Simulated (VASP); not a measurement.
# Nb (P6/mmm) in VASP: notebook, part 2 of 2

VASP 6.6.1. The steps go on from the part before.

### Step 4. Single point, revPBE (17.24 Å³/atom)

This run uses another cell than the first one, of 17.24 Å³/atom.

INCAR

```
PREC = Accurate
ENCUT = 520
EDIFF = 1E-6
ISMEAR = -1
SIGMA = 0.1
LREAL = False
LASPH = True
NELM = 60
ALGO = Normal
ISIF = 2
LWAVE = False
LCHARG = True
GGA = RE
LELF = True
LVHAR = True
NBANDS = 26
```

KPOINTS

```
regular mesh
0
Gamma
  9 9 13
```

POSCAR

```
Nb
1.0
    4.7691450097      0.0000000000      0.0000000000
   -2.3845725049      4.1302007328      0.0000000000
    0.0000000000      0.0000000000      2.6250287866
Nb
3
Direct
    1.0000000000      1.0000000000      0.0000000000
    0.3333333333      0.6666666667      0.5000000000
    0.6666666667      0.3333333333      0.5000000000
```

Potentials or basis: VASP PAW PBE potentials, release 64 (Nb_sv).

Run with:

```console
cat potpaw_PBE.64/Nb_sv/POTCAR > POTCAR
mpirun -np 1 vasp_std > vasp.out
```

OUTCAR:

```text
PREC = Accurate
   ENCUT = 520
   EDIFF = 1E-6
   ISMEAR = -1
   LREAL = False
   LASPH = True
   NELM = 60
   ISIF = 2
   GGA = RE

 ion  position               nearest neighbor table
   1  0.000  0.000  0.000-
   2  0.333  0.667  0.500-   3 2.75   3 2.75   3 2.75
   3  0.667  0.333  0.500-   2 2.75   2 2.75   2 2.75

  LATTYP: Found a hexagonal cell.
 ALAT       =     4.7691450097
 C/A-ratio  =     0.5504191593

  Lattice vectors:

 A1 = (   4.7691450097,   0.0000000000,   0.0000000000)
 A2 = (  -2.3845725049,   4.1302007328,   0.0000000000)
 A3 = (   0.0000000000,   0.0000000000,   2.6250287866)

Analysis of symmetry for initial positions (statically):
=====================================================================
 Subroutine PRICEL returns:
 Original cell was already a primitive cell.

 Routine SETGRP: Setting up the symmetry group for a
 hexagonal supercell.

 Subroutine GETGRP returns: Found 24 space group operations
 (whereof 24 operations were pure point group operations)
 out of a pool of 24 trial point group operations.

The static configuration has the point symmetry D_6h.
[... 159 lines left out ...]
  free energy    TOTEN  =       -28.69180619 eV

  energy without entropy =      -28.59973342  energy(sigma->0) =      -28.64576980

 E-fermi :  12.0642     XC(G=0): -12.6698

 val. band max:       12.0623100306   @ k =   0.3333   0.1111   0.1538
 cond. band min:      12.0681184323   @ k =   0.1111   0.1111   0.3846
 fundamental gap:      0.0058084017
 Fermi energy:        12.0641973666

 k-point     1 :       0.0000    0.0000    0.0000
  band No.  band energies     occupation
      1     -42.5391      2.00000
      2     -42.2856      2.00000
      3     -42.2351      2.00000
      4     -18.9391      2.00000
      5     -18.9391      2.00000
      6     -18.6800      2.00000
[... 685 lines left out ...]
     25      15.7570      0.00000
     26      15.7673      0.00000

 [... further k-points ...]

------------------------ aborting loop because EDIFF is reached ----------------------------------------

  FORCE on cell =-STRESS in cart. coord.  units (eV):
  Direction    XX          YY          ZZ          XY          YZ          ZX
  --------------------------------------------------------------------------------------
  -------------------------------------------------------------------------------------
  Total        4.8037256      4.8037256      5.0364495     -0.0000000      0.0000000      0.0000000
  in kB      148.8480047    148.8480047    156.0591759     -0.0000000      0.0000000      0.0000000
  external PRESSURE =     151.2517284 kB  Pullay stress =       0.0000000 kB

 VOLUME and BASIS-vectors are now :
 -----------------------------------------------------------------------------
  energy-cutoff  :      520.00
  volume of cell :       51.71
      direct lattice vectors                 reciprocal lattice vectors
     4.769145010  0.000000000  0.000000000     0.209681190  0.121059491  0.000000000
    -2.384572505  4.130200733  0.000000000     0.000000000  0.242118983  0.000000000
     0.000000000  0.000000000  2.625028787     0.000000000  0.000000000  0.380948203

 POSITION                                       TOTAL-FORCE (eV/Angst)
 -----------------------------------------------------------------------------------
      0.00000      0.00000      0.00000        -0.000000      0.000000     -0.000000
     -0.00000      2.75347      1.31251         0.000000      0.000000      0.000000
      2.38457      1.37673      1.31251        -0.000000      0.000000     -0.000000
 -----------------------------------------------------------------------------------
    total drift:                                0.000000      0.000000     -0.000000

  FREE ENERGIE OF THE ION-ELECTRON SYSTEM (eV)
  ---------------------------------------------------
  free  energy   TOTEN  =       -28.6918061924 eV

  energy  without entropy=      -28.5997334172  energy(sigma->0) =      -28.64576980
```

OSZICAR:

```text
N       E                     dE             d eps       ncg     rms          rms(c)
DAV:   1     0.510236245668E+03    0.51024E+03   -0.21783E+04  4384   0.157E+03
DAV:   2     0.805714444094E+01   -0.50218E+03   -0.49306E+03  4984   0.649E+02
DAV:   3    -0.277472546100E+02   -0.35804E+02   -0.34637E+02  8458   0.128E+02
DAV:   4    -0.296528234772E+02   -0.19056E+01   -0.18829E+01  6784   0.261E+01
DAV:   5    -0.297373268819E+02   -0.84503E-01   -0.84264E-01  7582   0.560E+00    0.130E+01
DAV:   6    -0.287710927637E+02    0.96623E+00   -0.20054E+00  6462   0.129E+01    0.471E+00
DAV:   7    -0.286751414828E+02    0.95951E-01   -0.10042E+00  8304   0.853E+00    0.187E+00
DAV:   8    -0.286796206006E+02   -0.44791E-02   -0.11864E-01  7262   0.279E+00    0.147E+00
DAV:   9    -0.286924055338E+02   -0.12785E-01   -0.60698E-02  6176   0.251E+00    0.353E-01
DAV:  10    -0.286917938184E+02    0.61172E-03   -0.67405E-03  7020   0.743E-01    0.823E-02
DAV:  11    -0.286918178251E+02   -0.24007E-04   -0.34917E-04  7680   0.161E-01    0.282E-02
DAV:  12    -0.286918112292E+02    0.65959E-05   -0.30726E-05  7334   0.526E-02    0.111E-02
DAV:  13    -0.286918063713E+02    0.48579E-05   -0.63892E-06  5446   0.304E-02    0.259E-03
DAV:  14    -0.286918061924E+02    0.17884E-06   -0.25679E-07  3110   0.584E-03
   1 F= -.28691806E+02 E0= -.28645770E+02  d E =-.920728E-01
```

stdout:

```text
POSCAR found type information on POSCAR Nb
 POSCAR found :  1 types and       3 ions
 scaLAPACK will be used
 -----------------------------------------------------------------------------
|                                                                             |
|                                                                             |
|     You enforced a specific xc type in the INCAR file but a different       |
|     I HOPE YOU KNOW WHAT YOU ARE DOING!                                     |
|                                                                             |
 -----------------------------------------------------------------------------

 LDA part: xc-table for (Slater+PW92), standard interpolation
 POSCAR, INCAR and KPOINTS ok, starting setup
 FFT: planning ... GRIDC
 FFT: planning ... GRID_SOFT
 FFT: planning ... GRID
 WAVECAR not read
 entering main loop
```

It took 44 s on 1 thread of Intel Xeon 6975P-C (Granite Rapids), shared host; peak memory 0.22 GiB.

Results:

```
Free energy            : -28.6918 eV
Pressure               : 15.1 GPa
Band gap on the k mesh : zero (an odd number of electrons rules out a gap without spin polarisation)
```

Stress tensor (GPa, compression positive):
```
14.88  0.00  0.00
 0.00 14.88  0.00
 0.00  0.00 15.61
```

Levels at points of the mesh, in eV from the Fermi level:
```
           k point  band 18  band 19  band 20  band 21  band 22  band 23
(0.00, 0.00, 0.00)    -1.22    -1.22    -1.07     0.62     0.62     3.10
```

Caveat: the cell stands under pressure; the PAW data sets were made with another functional, which shifts forces and pressure a little.

### Step 5. Single point, revPBE (17.98 Å³/atom)

This run uses another cell than the first one, of 17.98 Å³/atom.

INCAR is that of step 4.

KPOINTS

```
Automatic mesh
0
Gamma
  9 9 13
```

POSCAR

```
Nb
1.0
    4.8372848588      0.0000000000      0.0000000000
   -2.4186424294      4.1892115730      0.0000000000
    0.0000000000      0.0000000000      2.6625342651
Nb
3
Direct
    1.0000000000      1.0000000000      0.0000000000
    0.3333333333      0.6666666667      0.5000000000
    0.6666666667      0.3333333333      0.5000000000
```

Potentials or basis: VASP PAW PBE potentials, release 64 (Nb_sv).

Run with:

```console
cat potpaw_PBE.64/Nb_sv/POTCAR > POTCAR
mpirun -np 1 vasp_std > vasp.out
```

OUTCAR:

```text
PREC = Accurate
   ENCUT = 520
   EDIFF = 1E-6
   ISMEAR = -1
   LREAL = False
   LASPH = True
   NELM = 60
   ISIF = 2
   GGA = RE

 ion  position               nearest neighbor table
   1  0.000  0.000  0.000-
   2  0.333  0.667  0.500-   3 2.79   3 2.79   3 2.79
   3  0.667  0.333  0.500-   2 2.79   2 2.79   2 2.79

  LATTYP: Found a hexagonal cell.
 ALAT       =     4.8372848588
 C/A-ratio  =     0.5504191593

  Lattice vectors:
[... 887 lines left out ...]

  FORCE on cell =-STRESS in cart. coord.  units (eV):
  Direction    XX          YY          ZZ          XY          YZ          ZX
  --------------------------------------------------------------------------------------
  -------------------------------------------------------------------------------------
  Total        2.2725978      2.2725978      2.1951381      0.0000000     -0.0000000      0.0000000
  in kB       67.4844947     67.4844947     65.1843388      0.0000000     -0.0000000      0.0000000
  external PRESSURE =      66.7177761 kB  Pullay stress =       0.0000000 kB

 VOLUME and BASIS-vectors are now :
 -----------------------------------------------------------------------------
  energy-cutoff  :      520.00
  volume of cell :       53.95
      direct lattice vectors                 reciprocal lattice vectors
     4.837284859  0.000000000  0.000000000     0.206727540  0.119354201  0.000000000
    -2.418642429  4.189211573  0.000000000     0.000000000  0.238708402  0.000000000
     0.000000000  0.000000000  2.662534265     0.000000000  0.000000000  0.375582021

 POSITION                                       TOTAL-FORCE (eV/Angst)
 -----------------------------------------------------------------------------------
      0.00000      0.00000      0.00000        -0.000000      0.000000      0.000000
     -0.00000      2.79281      1.33127        -0.000000     -0.000000     -0.000000
      2.41864      1.39640      1.33127         0.000000     -0.000000      0.000000
 -----------------------------------------------------------------------------------
    total drift:                                0.000000      0.000000     -0.000000

  FREE ENERGIE OF THE ION-ELECTRON SYSTEM (eV)
  ---------------------------------------------------
  free  energy   TOTEN  =       -28.8444319661 eV

  energy  without entropy=      -28.7461534983  energy(sigma->0) =      -28.79529273
```

stdout:

```text
POSCAR found type information on POSCAR Nb
 POSCAR found :  1 types and       3 ions
 scaLAPACK will be used
 -----------------------------------------------------------------------------
|                                                                             |
|                                                                             |
|     You enforced a specific xc type in the INCAR file but a different       |
|     I HOPE YOU KNOW WHAT YOU ARE DOING!                                     |
|                                                                             |
 -----------------------------------------------------------------------------

 LDA part: xc-table for (Slater+PW92), standard interpolation
 POSCAR, INCAR and KPOINTS ok, starting setup
 FFT: planning ... GRIDC
 FFT: planning ... GRID_SOFT
 FFT: planning ... GRID
 WAVECAR not read
 entering main loop
```

It took 43 s on 1 thread of Intel Xeon 6975P-C (Granite Rapids), shared host; peak memory 0.22 GiB.

What came out:

| Quantity | Value |
| --- | --- |
| Free energy | -28.8444 eV |
| Pressure | 6.7 GPa |
| Band gap on the k mesh | zero (an odd number of electrons rules out a gap without spin polarisation) |

Caveat: the cell stands under pressure; the PAW data sets were made with another functional, which shifts forces and pressure a little.

### Step 6. Single point, revPBE (18.73 Å³/atom)

INCAR

```
SYSTEM = Nb
PREC = Accurate
ENCUT = 520
EDIFF = 1E-6
ISMEAR = -1
SIGMA = 0.1
LREAL = .False.
LASPH = .True.
NELM = 60
ALGO = Normal
ISIF = 2
LWAVE = .False.
LCHARG = .False.
GGA = RE
NBANDS = 26
```

KPOINTS

```
Automatic mesh
0
Gamma
  9 9 13
  0 0 0
```

POSCAR

```
Nb
1.0
    4.9035572702      0.0000000000      0.0000000000
   -2.4517786351      4.2466051649      0.0000000000
    0.0000000000      0.0000000000      2.6990118700
Nb
3
Direct
    1.0000000000      1.0000000000      0.0000000000
    0.3333333333      0.6666666667      0.5000000000
    0.6666666667      0.3333333333      0.5000000000
```

Potentials or basis: VASP PAW PBE potentials, release 64 (Nb_sv).

Run with:

```console
cat potpaw_PBE.64/Nb_sv/POTCAR > POTCAR
mpirun -np 1 vasp_std > vasp.out
```

It took 43 s on 1 thread of Intel Xeon 6975P-C (Granite Rapids), shared host; peak memory 0.22 GiB.

Results (log left out):

| Item | Value |
| --- | --- |
| Free energy | -28.8892 eV |
| Pressure | -0.3 GPa |
| Band gap on the k mesh | zero (an odd number of electrons rules out a gap without spin polarisation) |

Stress tensor (GPa, compression positive):
```
 0.05  0.00  0.00
 0.00  0.05  0.00
 0.00  0.00 -0.95
```

Levels at points of the mesh, in eV from the Fermi level:
```tsv
k point	band 16	band 17	band 18	band 19	band 20	band 21	band 22	band 23	band 24	band 25
(0.00, 0.00, 0.00)	-1.19	-1.19	-1.19	-1.19	-0.96	0.62	0.62	2.86	2.86	2.89
```

Caveat: the PAW data sets were made with another functional, which shifts forces and pressure a little.

### Step 7. The runs side by side

| cell | k mesh | gap on the mesh (eV) | pressure (GPa) |
| --- | --- | --- | --- |
| a = 4.904, b = 4.904, c = 2.699 Å, angles 90.0, 90.0, 120.0°, 3 atoms | 8 × 8 × 11 | none | -0.3 |
| a = 4.699, b = 4.699, c = 2.586 Å, angles 90.0, 90.0, 120.0°, 3 atoms | 9 × 9 × 13 | none | 25.4 |
| a = 4.769, b = 4.769, c = 2.625 Å, angles 90.0, 90.0, 120.0°, 3 atoms | 9 × 9 × 13 | none | 15.1 |
| a = 4.837, b = 4.837, c = 2.663 Å, angles 90.0, 90.0, 120.0°, 3 atoms | 9 × 9 × 13 | none | 6.7 |
| a = 4.904, b = 4.904, c = 2.699 Å, angles 90.0, 90.0, 120.0°, 3 atoms | 9 × 9 × 13 | none | -0.3 |

Alike in all rows: task single point; level revPBE; potentials or basis VASP PAW PBE potentials, release 64 (Nb_sv); no spin polarisation; cutoff (eV) 520; smearing fermi-dirac 0.1 eV.

Caveats: the PAW data sets were made with another functional, which shifts forces and pressure a little; the cell stands under pressure (at least some runs).

Absolute energies hang on the potentials; compare differences alone.

The gap in the log of VASP goes by the Fermi energy; the results here count the filled bands.